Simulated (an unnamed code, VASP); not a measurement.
## S: VASP beside the unnamed code

```xyz
6
Lattice="5.3612 3.0953 1.3523 -5.3612 3.0953 1.3523 0.0000 -6.1906 1.3523" Properties=species:S:1:pos:R:3 pbc="T T T"
S     0.5748   -4.4105    1.7945
S     3.5322    2.7030    1.7945
S    -4.1070    1.7075    1.7945
S    -0.5748    4.4105    2.2623
S    -3.5322   -2.7030    2.2623
S     4.1070   -1.7075    2.2623
```

Change from the starting cell: uniaxial_z strain -3.1%.

Alike in both runs: task single point; functional r2SCAN; k mesh 6 × 6 × 6; no spin polarisation.

|  | VASP | unnamed code |
| --- | --- | --- |
| version | VASP 6.6.1 | unnamed code |
| potentials or method | VASP PAW PBE potentials, release 64 (S) | plane waves, PAW |
| plane-wave cutoff (eV) | 520 | 500 |
| occupations | gaussian, width 0.01 eV | fixed |
| valence electrons in the cell | 36 | 36 |

|  | VASP | unnamed code | unnamed code less VASP |
| --- | --- | --- | --- |
| gap on the k mesh at the Fermi level (eV) | 2.10 | 2.06 | -0.039 |
| pressure (GPa) | 0.5 | 1.1 | +0.58 |
| traceless stress, the component that is largest in VASP (GPa) | 0.65 | 0.41 | -0.242 |
| rms of the force components (eV/Å) | 0.112 | 0.036 | -0.0762 |

VASP's potentials were made for PBE, not for r2SCAN. Atom by atom the forces differ by 0.076 eV/Å (rms over components).

Cost of the runs:

- unnamed code: 5.3 s of wall time on 4 threads of an Arm Neoverse V1, started by `dft run input.yaml --threads 4 --pin off --max-ram 4608MiB --backend cpu --events-out ev --progress --plain --runs-dir out`.

Each run was timed once on a shared host, so it is rough. A run may also have computed things that aren't shown. The unnamed code was a development build.
